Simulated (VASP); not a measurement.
ErCl: single point with PBE

ErCl:

```xyz
2
Lattice="0.0000 2.7826 2.7826 2.7826 0.0000 2.7826 2.7826 2.7826 0.0000" Properties=species:S:1:pos:R:3 pbc="T T T"
Er    2.7826    2.7826    2.7826
Cl    0.0000    0.0000    0.0000
```

The cell was generated, and may not be a known phase.

- Program: VASP 6.6.1
- Task: single point
- Functional: PBE
- Potentials or basis: VASP PAW PBE potentials, release 64 (Er_3, Cl), 4f in core
- Cutoff: 500 eV
- k mesh: 6 × 6 × 6
- Occupations: gaussian, width 0.1 eV
- Spin: no spin polarisation

```json
{
 "Pressure": "-0.8 GPa",
 "Band gap on the k mesh": "zero (bands 8 and 9 overlap by 1.83 eV)"
}
```

Levels at points of the mesh, in eV from the Fermi level:
```tsv
k point	band 6	band 7	band 8	band 9	band 10	band 11
(0.00, 0.00, 0.00)	-6.77	-6.77	-1.90	-0.57	-0.57	-0.57
(0.50, 0.00, 0.00)	-7.82	-7.82	0.89	1.26	2.27	2.27
(0.50, 0.50, 0.00)	-7.19	-7.19	-2.72	1.09	1.57	2.92
```

It took 14 s on 1 thread of Intel(R) Xeon(R) Platinum 8259CL CPU @ 2.50GHz (Skylake/Cascade Lake) (shared host), peak memory 0.17 GiB.

Caveat: spin-orbit coupling is left out, which moves the levels of the heavy elements; the 4f electrons are frozen in the core, so they carry no moment and show no levels; the run has no spin polarisation. With open d or f shells a metallic result of PBE can be an artefact of self-interaction; +U or a hybrid may open a gap.
